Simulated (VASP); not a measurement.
Write the native input for VASP 6.6.1 that does the following.

```
Task                   : relaxation of the atoms
Functional             : PBE
Potentials or basis    : VASP PAW PBE potentials, release 64 (Ba_sv, Ti_sv, O)
Cutoff                 : 520 eV
k mesh                 : 8 × 8 × 8
Occupations            : fermi-dirac, width 0.02 eV
Spin                   : no spin polarisation
Dipole correction      : no
Further INCAR settings : ALGO = Normal; EDIFF = 1e-06; IBRION = 2; EDIFFG = -0.02; NSW = 80
```

The structure of BaTiO3 lies in POSCAR:

```
BaTiO3
1.0
    2.8276671207      1.6325543733      2.3409093328
   -2.8276671207      1.6325543733      2.3409093328
    0.0000000000     -3.2651087466      2.3409093328
Ba Ti O
1 1 3
Direct
   -0.0019543295     -0.0019543295     -0.0019543295
    0.4863644942      0.4863644942      0.4863644942
    0.5100996181      0.5100996181      0.0166905991
    0.0166905991      0.5100996181      0.5100996181
    0.5100996181      0.0166905991      0.5100996181
```

This cell differs from its parent crystal: z stretched by +1 %.

These files were run (other wordings do the same):

INCAR

```
SYSTEM = BaTiO3
PREC = Accurate ; ENCUT = 520
EDIFF = 1E-6 ; ISMEAR = -1
SIGMA = 0.02 ; LREAL = .FALSE.
LASPH = .TRUE. ; NELM = 60
ALGO = Normal ; ISIF = 2
LWAVE = .FALSE. ; LCHARG = .FALSE.
GGA = PE ; IBRION = 2
NSW = 80 ; EDIFFG = -0.02
```

KPOINTS

```
regular mesh
0
G
  8 8 8
  0 0 0
```

Potentials or basis: VASP PAW PBE potentials, release 64 (Ba_sv, Ti_sv, O).

Command:

```sh
$ cat potpaw_PBE.64/Ba_sv/POTCAR potpaw_PBE.64/Ti_sv/POTCAR potpaw_PBE.64/O/POTCAR > POTCAR
$ mpirun -np 1 vasp_std > vasp.out
```

Results of the run:

```yaml
Energy_gained_by_relaxing: 0.0 meV/atom
Ionic_steps: 3
Pressure_after_relaxing: 4.8 GPa
Largest_force_after_relaxing: 0.010 eV/Å
Band_gap_on_the_k_mesh: 2.33 eV (least direct gap 2.70 eV)
```

Caveat: the cell differs from its parent crystal (z stretched by +1 %); spin-orbit coupling is left out, which moves the levels of the heavy elements.

It took 74 s on 1 thread of Intel(R) Xeon(R) 6975P-C (Granite Rapids), with other jobs on the host, peak memory 0.24 GiB.
